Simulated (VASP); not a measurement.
# B2Ru3 (P1) in VASP: relaxation of cell and atoms with PBE

Aim: the relaxation of cell and atoms of B2Ru3 with PBE.

Everything below comes from runs of VASP 6.6.1. Logs are shortened: lines on timing, memory, paths and dates and some standing lists are left out, and cuts for length are marked.

## Step 1: The cell of the first run

The typed cell holds 10 atoms: a = 2.948 Å, b = 5.113 Å, c = 7.621 Å, α = 90.99°, β = 91.12°, γ = 89.74°.

## Step 2: Relaxation of cell and atoms, PBE

File INCAR:

```
SYSTEM = B2Ru3
  PREC = Accurate
  ENCUT = 600
  EDIFF = 1E-6
  ISMEAR = 0
  SIGMA = 0.2
  LREAL = .FALSE.
  LASPH = .TRUE.
  NELM = 80
  ALGO = Fast
  ISIF = 3
  LWAVE = .FALSE.
  LCHARG = .FALSE.
  GGA = PE
  IBRION = 2
  NSW = 80
  EDIFFG = -0.025
```

File KPOINTS:

```
Automatic mesh
0
G
  8 4 4
  0 0 0
```

File POSCAR:

```
B2Ru3
1.0
    2.9480565421      0.0064896980     -0.0288331026
    0.0112404866      5.1127481331     -0.0442832838
   -0.0746287879     -0.0661750383      7.6204662841
B Ru
4 6
Direct
    0.5115714855      0.1649197294      0.8229650932
    1.0288213504      0.6800336676      0.8002709483
    0.9719793548      0.3258607853      0.1921827841
    0.4909146676      0.8446236604      0.1765470103
    0.4861588626      0.1561597081      0.3671698182
    1.0052176827      0.6502041831      0.3539102255
    1.0135006732      0.3398266591      0.6412889398
    0.4846809890      0.8491186270      0.6409733660
    1.0042909999     -0.0038677932      1.0002930163
    0.5028639345      0.4931207730      0.0043987983
```

Potentials or basis: VASP PAW PBE potentials, release 64 (B, Ru_pv).

On the command line:

```
cat potpaw_PBE.64/B/POTCAR potpaw_PBE.64/Ru_pv/POTCAR > POTCAR
mpirun -np 1 vasp_std > vasp.out
```

OUTCAR:

```text
SYSTEM = B2Ru3
   PREC = Accurate
   ENCUT = 600
   EDIFF = 1E-6
   ISMEAR = 0
   LREAL = .FALSE.
   LASPH = .TRUE.
   NELM = 80
   ISIF = 3
   GGA = PE
   IBRION = 2
   NSW = 80
   EDIFFG = -0.025

 ion  position               nearest neighbor table
   1  0.512  0.165  0.823-   8 2.11   9 2.15  10 2.16   7 2.20   9 2.22   7 2.25
   2  0.029  0.680  0.800-   8 2.03   7 2.10   8 2.18   9 2.20  10 2.29  10 2.43
   3  0.972  0.326  0.192-   6 2.05  10 2.16   5 2.17   5 2.19   9 2.22  10 2.32
   4  0.491  0.845  0.177-   9 2.10   5 2.14   9 2.20  10 2.21   6 2.24   6 2.25
   5  0.486  0.156  0.367-   4 2.14   3 2.17   3 2.19   8 2.63   7 2.69   7 2.74   6 2.89   6 2.95
                             6 2.96   6 3.00   9 3.21  10 3.28   9 3.30
   6  0.005  0.650  0.354-   3 2.05   4 2.24   4 2.25   7 2.73   8 2.76   8 2.87   5 2.89   5 2.95
                             5 2.96   5 3.00  10 3.12  10 3.16   9 3.25
   7  0.014  0.340  0.641-   2 2.10   1 2.20   1 2.25   5 2.69   6 2.73   5 2.74   8 2.86   8 2.96
                             8 2.96   8 3.03  10 3.18  10 3.26   9 3.28
   8  0.485  0.849  0.641-   2 2.03   1 2.11   2 2.18   5 2.63   6 2.76   7 2.86   6 2.87   7 2.96
                             7 2.96   7 3.03   9 3.18   9 3.19  10 3.34
   9  0.004  0.996  0.000-   4 2.10   1 2.15   4 2.20   2 2.20   3 2.22   1 2.22  10 2.93  10 2.94
                            10 2.96  10 2.97   8 3.18   8 3.19   5 3.21   6 3.25   7 3.28   5 3.30
  10  0.503  0.493  0.004-   3 2.16   1 2.16   4 2.21   2 2.29   3 2.32   2 2.43   9 2.93   9 2.94
                             9 2.96   9 2.97   6 3.12   6 3.16   7 3.18   7 3.26   5 3.28   8 3.34

  LATTYP: Found a triclinic cell.
 ALAT       =     2.9482046807
 B/A-ratio  =     2.6413158553
 C/A-ratio  =     2.5850033618
 COS(alpha) =     0.0034321631
 COS(beta)  =     0.0195900350
 COS(gamma) =     0.7542540853

  Lattice vectors:

 A1 = (   2.9480565421,   0.0064896980,  -0.0288331026)
 A2 = (   5.8848725976,  -5.0997687371,  -0.0133829214)
 A3 = (   0.0746287879,   0.0661750383,  -7.6204662841)

Analysis of symmetry for initial positions (statically):
=====================================================================
 Subroutine PRICEL returns:
 Original cell was already a primitive cell.

 Routine SETGRP: Setting up the symmetry group for a
 triclinic supercell.

 Subroutine GETGRP returns: Found  1 space group operations
 (whereof  1 operations were pure point group operations)
 out of a pool of  2 trial point group operations.

The static configuration has the point symmetry C_1 .

Analysis of symmetry for dynamics (positions and initial velocities):
=====================================================================
 Subroutine PRICEL returns:
 Original cell was already a primitive cell.

 Routine SETGRP: Setting up the symmetry group for a
 triclinic supercell.

[... 149 lines left out ...]
   LEPSILON=     F    determine dielectric tensor
   LRPA    =     F    only Hartree local field effects (RPA)
 conjugate gradient relaxation of ions
 non-spin polarized calculation
 RMM-DIIS sequential band-by-band and
 Gauss-broadening in eV      SIGMA  =   0.20
  energy-cutoff  :      600.00
  volume of cell :      114.84
 maximum number of plane-waves:      3858
   NGX = 11   NGY = 21   NGZ = 31

--------------------------------------- Ionic step        1  -------------------------------------------

 number of electron      96.0000000 magnetization

 Free energy of the ion-electron system (eV)
  ---------------------------------------------------
  ext. energy  EPLUGINS =         0.00000000
  ---------------------------------------------------
  free energy    TOTEN  =       -81.77376117 eV

  energy without entropy =      -81.56136062  energy(sigma->0) =      -81.66756090

------------------------ aborting loop because EDIFF is reached ----------------------------------------

  FORCE on cell =-STRESS in cart. coord.  units (eV):
  Direction    XX          YY          ZZ          XY          YZ          ZX
  --------------------------------------------------------------------------------------
  -------------------------------------------------------------------------------------
  Total       -6.0826427     -4.5017809     -5.3551408     -0.6440688      0.3072723      1.0901671
  in kB      -84.8608429    -62.8057474    -74.7112382     -8.9856039      4.2868518     15.2092611
  external PRESSURE =     -74.1259428 kB  Pullay stress =       0.0000000 kB
[... 113 lines left out ...]
  FREE ENERGIE OF THE ION-ELECTRON SYSTEM (eV)
  ---------------------------------------------------
  free  energy   TOTEN  =       -82.0736457981 eV

  energy  without entropy=      -81.8706455966  energy(sigma->0) =      -81.97214570

[... ionic steps 4 to 16 ...]

--------------------------------------- Ionic step       17  -------------------------------------------

 number of electron      96.0000008 magnetization

------------------------ aborting loop because EDIFF is reached ----------------------------------------
[... 83 lines left out ...]
--------------------------------------- Ionic step       19  -------------------------------------------

 number of electron      96.0000008 magnetization

 Free energy of the ion-electron system (eV)
  ---------------------------------------------------
  ext. energy  EPLUGINS =         0.00000000
  ---------------------------------------------------
  free energy    TOTEN  =       -82.28545053 eV

  energy without entropy =      -82.07204557  energy(sigma->0) =      -82.17874805

 E-fermi :  11.1975     XC(G=0): -13.4636

 val. band max:       11.1963035357   @ k =   0.0000   0.5000   0.5000
 cond. band min:      11.1999747128   @ k =   0.0000   0.5000   0.5000
 fundamental gap:      0.0036711771
 Fermi energy:        11.1975491063

 k-point     1 :       0.0000    0.0000    0.0000
  band No.  band energies     occupation
      1     -32.0540      2.00000
      2     -32.0488      2.00000
      3     -32.0386      2.00000
      4     -32.0185      2.00000
      5     -31.8388      2.00000
      6     -31.7691      2.00000
[... 1429 lines left out ...]
     56      14.7131      0.00000
     57      14.9288      0.00000

 [... further k-points ...]

------------------------ aborting loop because EDIFF is reached ----------------------------------------

  FORCE on cell =-STRESS in cart. coord.  units (eV):
  Direction    XX          YY          ZZ          XY          YZ          ZX
  --------------------------------------------------------------------------------------
  -------------------------------------------------------------------------------------
  Total        0.1640372      0.0959012      0.1357775      0.0522755      0.0417334      0.0472397
  in kB        2.3644743      1.3823451      1.9571320      0.7535117      0.6015558      0.6809249
  external PRESSURE =       1.9013171 kB  Pullay stress =       0.0000000 kB
[... 25 lines left out ...]
  FREE ENERGIE OF THE ION-ELECTRON SYSTEM (eV)
  ---------------------------------------------------
  free  energy   TOTEN  =       -82.2854505314 eV

  energy  without entropy=      -82.0720455692  energy(sigma->0) =      -82.17874805

 reached required accuracy - stopping structural energy minimisation
```

OSZICAR:

```text
N       E                     dE             d eps       ncg     rms          rms(c)
DAV:   1     0.120580946192E+04    0.12058E+04   -0.60235E+04  7784   0.199E+03
DAV:   2    -0.305446669101E+02   -0.12364E+04   -0.12030E+04  8107   0.579E+02
DAV:   3    -0.898427184410E+02   -0.59298E+02   -0.56669E+02  9992   0.115E+02
DAV:   4    -0.915466787166E+02   -0.17040E+01   -0.16712E+01  9213   0.167E+01
[... 249 lines left out ...]
RMM:   4    -0.822854443844E+02    0.20200E-03   -0.60934E-04  7803   0.130E-01    0.405E-02
RMM:   5    -0.822854627770E+02   -0.18393E-04   -0.24458E-04  8295   0.685E-02    0.414E-02
RMM:   6    -0.822854481138E+02    0.14663E-04   -0.71674E-05  8073   0.400E-02    0.166E-02
RMM:   7    -0.822854498077E+02   -0.16939E-05   -0.31816E-05  9178   0.221E-02    0.139E-02
RMM:   8    -0.822854505314E+02   -0.72372E-06   -0.80146E-06  7357   0.123E-02
  19 F= -.82285451E+02 E0= -.82178748E+02  d E =-.579669E-03
```

CONTCAR:

```text
B2Ru3
   1.00000000000000
     2.9329894937394894   -0.0060781647658348   -0.0061773455620115
    -0.0111256637164011    5.0672559573796017    0.0029831982206855
    -0.0156100851970766    0.0035064692511453    7.4789222192802400
  B               Ru
     4     6
Direct
     0.5003322179450791    0.1674257543965677    0.8112302359810585
     0.9997823634874139    0.6663955114950475    0.8117212132733165
     0.9996079599349165    0.3335848190801279    0.1888383708694636
     0.5001252833308615    0.8336287893526912    0.1882579818794614
     0.4987122102407624    0.1670596724378189    0.3572428192465673
     0.9985988889175309    0.6679102856918847    0.3574401254921636
     0.0009045287091841    0.3341603524704030    0.6424369638924926
     0.5008202938174343    0.8340029772936447    0.6428162807356693
     0.0012893841927354    0.9980623350346841    0.9994123489392627
     0.4998268696240781    0.4977695025471332    0.0006036596905384

  0.00000000E+00  0.00000000E+00  0.00000000E+00
  0.00000000E+00  0.00000000E+00  0.00000000E+00
  0.00000000E+00  0.00000000E+00  0.00000000E+00
  0.00000000E+00  0.00000000E+00  0.00000000E+00
  0.00000000E+00  0.00000000E+00  0.00000000E+00
  0.00000000E+00  0.00000000E+00  0.00000000E+00
  0.00000000E+00  0.00000000E+00  0.00000000E+00
  0.00000000E+00  0.00000000E+00  0.00000000E+00
  0.00000000E+00  0.00000000E+00  0.00000000E+00
  0.00000000E+00  0.00000000E+00  0.00000000E+00
```

Wall time 1.7 h (1 thread of Oxide Virtual Turin-like, shared host); peak memory 0.5 GiB.

What came out:

```
Free energy                           : -82.2855 eV
Relaxed volume                        : 11.12 Å³/atom
Relaxed cell                          : a = 2.933 Å, b = 5.067 Å, c = 7.479 Å, α = 89.94°, β = 90.24°, γ = 90.24°
Space group after relaxing (to 0.1 Å) : P-3m1 (No. 164)
Energy gained by relaxing             : 51.2 meV/atom
Ionic steps                           : 19
Pressure after relaxing               : 0.2 GPa
Largest force after relaxing          : 0.020 eV/Å
Band gap on the k mesh                : zero (bands 48 and 49 overlap by 1.39 eV)
```

Forces in eV/Å, atoms in the order of the input:
```
B    0.002 -0.014  0.004
B    0.005  0.006 -0.005
B   -0.001 -0.009 -0.001
B   -0.008  0.003  0.001
Ru   0.001  0.019  0.004
Ru   0.010 -0.015  0.000
Ru  -0.002  0.001  0.000
Ru  -0.005 -0.007 -0.001
Ru  -0.008  0.003  0.000
Ru   0.005  0.013 -0.002
```

Stress tensor (GPa, compression positive):
```
0.24 0.08 0.07
0.08 0.14 0.06
0.07 0.06 0.20
```

Step by step:
```tsv
step	energy change (eV)	largest force (eV/Å)	pressure (GPa)	volume (Å³)
1	0.0000	1.5607	-7.41	114.84
2	-0.1862	0.8669	14.88	106.23
3	-0.2999	1.0074	5.42	109.35
4	-0.4558	0.4943	-0.26	111.41
5	-0.4606	0.3751	0.44	111.10
6	-0.4854	0.2353	-1.18	111.63
7	-0.4881	0.1873	-1.89	111.88
8	-0.4986	0.2284	0.78	110.83
9	-0.4987	0.2201	0.55	110.91
10	-0.5044	0.1222	0.41	111.00
11	-0.5076	0.0972	0.21	111.11
12	-0.5092	0.0598	-0.32	111.33
13	-0.5095	0.0433	-0.74	111.50
14	-0.5104	0.0462	-0.53	111.41
15	-0.5110	0.0585	-0.21	111.30
16	-0.5105	0.1001	0.44	111.06
17	-0.5111	0.0677	-0.03	111.23
18	-0.5114	0.0458	0.01	111.21
19	-0.5117	0.0197	0.19	111.15
```

Final structure:
```cif
data_structure
_symmetry_space_group_name_H-M 'P 1'
_symmetry_Int_Tables_number 1
_cell_length_a 2.9330
_cell_length_b 5.0673
_cell_length_c 7.4789
_cell_angle_alpha 89.939
_cell_angle_beta 90.240
_cell_angle_gamma 90.245
_cell_volume 111.15
loop_
_atom_site_label
_atom_site_type_symbol
_atom_site_fract_x
_atom_site_fract_y
_atom_site_fract_z
_atom_site_occupancy
B1 B 0.50033 0.16743 0.81123 1
B2 B 0.99978 0.66640 0.81172 1
B3 B 0.99961 0.33358 0.18884 1
B4 B 0.50013 0.83363 0.18826 1
Ru1 Ru 0.49871 0.16706 0.35724 1
Ru2 Ru 0.99860 0.66791 0.35744 1
Ru3 Ru 0.00090 0.33416 0.64244 1
Ru4 Ru 0.50082 0.83400 0.64282 1
Ru5 Ru 0.00129 0.99806 0.99941 1
Ru6 Ru 0.49983 0.49777 0.00060 1
```
